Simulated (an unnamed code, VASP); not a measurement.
# VO2 in VASP and in the unnamed code

Contents of INCAR:

```
PREC = Accurate
ENCUT = 600
EDIFF = 1E-6
ISMEAR = -1
SIGMA = 0.05
LREAL = F
LASPH = T
NELM = 200
ALGO = Normal
ISIF = 2
LWAVE = F
LCHARG = F
ISPIN = 2
MAGMOM = 2 2 0 0 0 0
LORBIT = 11
LMAXMIX = 4
GGA = RE
IVDW = 12
NBANDS = 38
GGA_COMPAT = F
```

Contents of KPOINTS:

```
regular mesh
0
Gamma
  6 6 9
```

File POSCAR:

```
VO2
1.0
    4.5665141372      0.0000000000      0.0000000000
    0.0000000000      4.5665141372      0.0000000000
    0.0000000000      0.0000000000      3.0845131470
V O
2 4
Direct
    0.5000000000      0.5000000000      0.5000000000
    0.0000000000      0.0000000000      0.0000000000
    0.2003580000      0.7996420000      0.5000000000
    0.7996420000      0.2003580000      0.5000000000
    0.7003580000      0.7003580000      0.0000000000
    0.2996420000      0.2996420000      0.0000000000
```

Contents of input.yaml:

```yaml
crystal:
  lattice:
    - [4.5665141372, 0.0, 0.0]
    - [0.0, 4.5665141372, 0.0]
    - [0.0, 0.0, 3.084513147]
  atoms:
    - { symbol: V, position: [0.5, 0.5, 0.5], spin: 2.0 }
    - { symbol: V, position: [0.0, 0.0, 0.0], spin: 2.0 }
    - { symbol: O, position: [0.200358, 0.799642, 0.5] }
    - { symbol: O, position: [0.799642, 0.200358, 0.5] }
    - { symbol: O, position: [0.700358, 0.700358, 0.0] }
    - { symbol: O, position: [0.299642, 0.299642, 0.0] }
hamiltonian:
  xc: revpbe
  pseudopotentials: { kind: paw }
  dispersion: d3bj
magnetization:
  spin_polarized: true
kpoints:
  mp_grid: { grid: [6, 6, 9] }
scf:
  occupations: { method: fermi_dirac, width: 0.05 }
output:
  forces: true
  stress: true
  eigenvalues: true
```

Alike in both runs: task single point; functional revPBE; dispersion D3(BJ); k mesh 6 × 6 × 9; occupations fermi-dirac, width 0.05 eV; collinear spin.

```csv
,VASP,unnamed code
version,VASP 6.6.1,unnamed code
potentials or method,"VASP PAW PBE potentials, release 64 (V_sv, O)",unnamed-code PAW
plane-wave cutoff (eV),600,420
valence electrons in the cell,50,50
```

|  | VASP | unnamed code | unnamed code less VASP |
| --- | --- | --- | --- |
| gap on the k mesh at the Fermi level (eV) | none | none | - |
| pressure (GPa) | -18.7 | -19.1 | -0.36 |
| traceless stress, the component that is largest in VASP (GPa) | -10.30 | -10.44 | -0.139 |
| rms of the force components (eV/Å) | 0.104 | 0.104 | -0.0001 |
| net moment per atom (μB) | 0.33 | 0.33 | 0.000 |
| size of the moment on the site where the two differ most (μB) | 1.12 | 0.90 | -0.224 |

VASP's potentials were made for PBE, not for revPBE. Site moments also hang on the region over which each program counts them. Atom by atom the forces differ by 0.000 eV/Å (rms over components). A gap of «none» marks a metal or a gap that the smearing closes.

Cost of the runs:

|  | VASP | unnamed code |
| --- | --- | --- |
| wall time | not given | 11 s |
| run on | 1 core | 2 threads |
| processor | virtual AMD Turin | Arm Neoverse V1 |
| launch command | `mpirun -np 1 vasp_std > vasp.out` | `dft run input.yaml --threads 2 --pin off --max-ram 5120MiB --backend cpu --events-out ev --progress --plain --runs-dir out` |

Each time is that of a single run on a host shared with other jobs, which can slow it. A time includes anything else that the run computed. The unnamed code was a development build. These times show the scale of the cost.
